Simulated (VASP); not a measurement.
Crystal: Nb.

```xyz
8
Lattice="5.2900 0.0000 0.0000 0.0000 5.2900 0.0000 0.0000 0.0000 5.2900" Properties=species:S:1:pos:R:3 pbc="T T T"
Nb    2.6450    2.6450    2.6450
Nb    0.0000    0.0000    0.0000
Nb    1.3225    0.0000    2.6450
Nb    2.6450    1.3225    0.0000
Nb    2.6450    3.9675    0.0000
Nb    3.9675    0.0000    2.6450
Nb    0.0000    2.6450    3.9675
Nb    0.0000    2.6450    1.3225
```

- Program: VASP 6.6.1
- Task: relaxation of cell and atoms
- Functional: PBEsol
- Potentials or basis: VASP PAW PBE potentials, release 64 (Nb_sv)
- Cutoff: 600 eV
- k mesh: 4 × 4 × 4
- Occupations: gaussian, width 0.1 eV
- Spin: no spin polarisation

At the start: pressure -5.2 GPa; volume 18.50 Å³/atom.

**Question.** Where does the relaxation end?

**Answer.** Over 3 steps the energy falls by 10.1 meV/atom and the volume is 17.91 Å³/atom (-3.2 %); space group Pm-3n (No. 223, to 0.1 Å) before and after.

The path:
| step | energy change (eV) | largest force (eV/Å) | pressure (GPa) | volume (Å³) |
| --- | --- | --- | --- | --- |
| 1 | 0.0000 | 0.0000 | -5.21 | 148.04 |
| 2 | 0.1533 | 0.0000 | 10.23 | 135.50 |
| 3 | -0.0811 | 0.0000 | -0.09 | 143.26 |

Final structure:
```cif
data_structure
_symmetry_space_group_name_H-M 'P 1'
_symmetry_Int_Tables_number 1
_cell_length_a 5.2325
_cell_length_b 5.2325
_cell_length_c 5.2325
_cell_angle_alpha 90.000
_cell_angle_beta 90.000
_cell_angle_gamma 90.000
_cell_volume 143.26
loop_
_atom_site_label
_atom_site_type_symbol
_atom_site_fract_x
_atom_site_fract_y
_atom_site_fract_z
_atom_site_occupancy
Nb1 Nb 0.50000 0.50000 0.50000 1
Nb2 Nb 0.00000 0.00000 0.00000 1
Nb3 Nb 0.25000 0.00000 0.50000 1
Nb4 Nb 0.50000 0.25000 0.00000 1
Nb5 Nb 0.50000 0.75000 0.00000 1
Nb6 Nb 0.75000 0.00000 0.50000 1
Nb7 Nb 0.00000 0.50000 0.75000 1
Nb8 Nb 0.00000 0.50000 0.25000 1
```

Caveat: the PAW data sets were made with another functional, which shifts forces and pressure a little.

The PBEsol cell relaxation behind this (8 atoms in its input) took 7.1 min (wall time) on one MPI rank of Intel Xeon 6975P-C (Granite Rapids). Command: `mpirun -np 1 vasp_std > vasp.out`. The host was shared with other jobs, which can slow a run.
